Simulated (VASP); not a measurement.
**Al2BP3: single point with PBE**

The system is Al2BP3.

```xyz
6
Lattice="3.6689 0.0000 0.0000 -1.8345 3.1774 0.0000 0.0000 0.0000 9.1802" Properties=species:S:1:pos:R:3 pbc="T T T"
Al    0.0000    2.1183    6.2427
Al    1.8345    1.0591    2.9601
B     0.0000    0.0000    0.0595
P     0.0000    2.1183    8.6257
P     1.8345    1.0591    5.3219
P     0.0000    0.0000    2.0356
```

```yaml
Program: VASP 6.6.1
Task: single point
Functional: PBE
Potentials_or_basis: VASP PAW PBE potentials, release 64 (Al, B, P)
Cutoff: 520 eV
k_mesh: 12 × 12 × 4
Occupations: gaussian, width 0.02 eV
Spin: no spin polarisation
Dipole_correction: no
Further_INCAR_settings: ALGO = Normal; EDIFF = 1e-07; NBANDS = 21
```

The pressure is -0.1 GPa and the largest force is 0.006 eV/Å. The band gap on the k mesh is 1.07 eV (least direct gap 1.19 eV).

Forces on the atoms (eV/Å):
```
Al   0.000  0.000 -0.006
Al   0.000  0.000  0.004
B    0.000  0.000  0.005
P    0.000  0.000  0.002
P    0.000  0.000 -0.005
P    0.000  0.000  0.000
```

Levels at points of the mesh, in eV from the valence-band top:
| k point | band 9 | band 10 | band 11 | band 12 | band 13 | band 14 | band 15 | band 16 |
| --- | --- | --- | --- | --- | --- | --- | --- | --- |
| (0.00, 0.00, 0.00) | -0.54 | -0.54 | 0.00 | 0.00 | 1.19 | 3.01 | 3.19 | 3.19 |
| (0.50, 0.00, 0.00) | -2.85 | -2.52 | -1.71 | -1.31 | 1.07 | 1.52 | 2.81 | 3.27 |
| (0.00, 0.00, 0.50) | -0.42 | -0.42 | -0.14 | -0.14 | 1.26 | 3.23 | 3.30 | 3.30 |
| (0.50, 0.00, 0.50) | -3.21 | -1.96 | -1.49 | -1.03 | 1.33 | 2.09 | 2.50 | 3.14 |

It took 92 s on 1 thread of Intel(R) Xeon(R) 6975P-C (Granite Rapids), with other jobs on the host, peak memory 0.3 GiB.

A k mesh can miss the band edges.
